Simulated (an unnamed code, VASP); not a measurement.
**Ge: VASP beside the unnamed code**

```xyz
2
Lattice="3.0663 0.0000 0.0000 -1.5331 2.6555 0.0000 0.0000 0.0000 4.7535" Properties=species:S:1:pos:R:3 pbc="T T T"
Ge    0.0000    1.7703    1.1884
Ge    1.5331    0.8852    3.5651
```

Alike in both runs: functional PBE; k mesh 12 × 12 × 7; occupations fermi-dirac, width 0.1 eV; no spin polarisation.

The unnamed code relaxed the structure, and its values are those at the end. VASP's run is a single point on that final structure, the one shown.

|  | VASP | unnamed code |
| --- | --- | --- |
| version | VASP 6.6.1 | unnamed code |
| potentials or method | VASP PAW PBE potentials, release 64 (Ge_d) | plane waves (420 eV) with PAW, scalar-relativistic |
| plane-wave cutoff (eV) | 520 | 420 |
| valence electrons in the cell | 28 | 28 |

|  | VASP | unnamed code | unnamed code less VASP |
| --- | --- | --- | --- |
| pressure (GPa) | 0.0 | 0.0 | -0.01 |
